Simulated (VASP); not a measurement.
Set up this calculation in VASP 6.6.1, as the native input.

- Task: single point
- Functional: LDA
- Potentials or basis: VASP PAW LDA potentials, release 64 (Si)
- Cutoff: 520 eV
- k mesh: 2 × 2 × 2
- Occupations: fermi-dirac, width 0.05 eV
- Spin: no spin polarisation
- Dipole correction: no
- Further INCAR settings: LREAL = Auto; ALGO = Normal; EDIFF = 1e-07; NBANDS = 48

The structure of Si (a cell with a defect) lies in POSCAR:

```
Si
1.0
    0.0000000000      5.4300000000      5.4300000000
    5.4300000000      0.0000000000      5.4300000000
    5.4300000000      5.4300000000      0.0000000000
Si
17
Direct
    0.0194521923     -0.0063353865     -0.0063793107
    0.1346613140      0.1226259045      0.1213355907
   -0.0021450618      0.0185860538      0.4920601193
    0.1331337017      0.1247893092      0.6216724627
   -0.0033486758      0.4933697156      0.0173837935
    0.1324953449      0.6217009515      0.1244523816
   -0.0060349195      0.4959226813      0.4957186810
    0.0532039995      0.6510552442      0.6496227105
    0.5068189713     -0.0009248323      0.0001612761
    0.6471023969      0.1166043526      0.1172304956
    0.5054072000     -0.0005395494      0.4919743415
    0.6234605186      0.1607516898      0.6051903937
    0.5048141376      0.4912601128      0.0006489300
    0.6223031879      0.6044218627      0.1615304976
    0.4345160575      0.5201513410      0.5213427844
    0.6197220001      0.6075366222      0.6094638883
    0.6417053350      0.7864195273      0.7861900642
```

These files were run (other wordings do the same):

INCAR

```
SYSTEM = Si
PREC     = Accurate       ! precision mode
ENCUT    = 520            ! plane-wave cutoff, eV
EDIFF    = 1E-7           ! SCF threshold, eV
ISMEAR   = -1             ! smearing method
SIGMA    = 0.05           ! smearing width, eV
LREAL    = Auto         
LASPH    = .True.         ! aspherical terms in the spheres
NELM     = 80             ! most SCF steps
ALGO     = Normal         ! electronic algorithm
ISIF     = 2              ! what is computed and relaxed
LWAVE    = .False.        ! write WAVECAR
LCHARG   = .False.        ! write CHGCAR
GGA      = CA             ! functional
NBANDS   = 48             ! bands
```

KPOINTS

```
regular mesh
0
Gamma
  2 2 2
  0 0 0
```

Potentials or basis: VASP PAW LDA potentials, release 64 (Si).

Run with:

```bash
$ cat potpaw_LDA.64/Si/POTCAR > POTCAR
$ mpirun -np 1 vasp_std > vasp.out
```

It gave:

```yaml
Pressure: 0.9 GPa
Largest_force: 0.075 eV/Å
Band_gap_on_the_k_mesh: zero (bands 34 and 35 overlap by 0.10 eV)
```

Caveat: the k points lie up to 0.50 Å⁻¹ apart.

It took 2 min on 1 thread of AMD EPYC 9R45 96-Core Processor (Zen 5), on a shared host, peak memory 0.34 GiB.
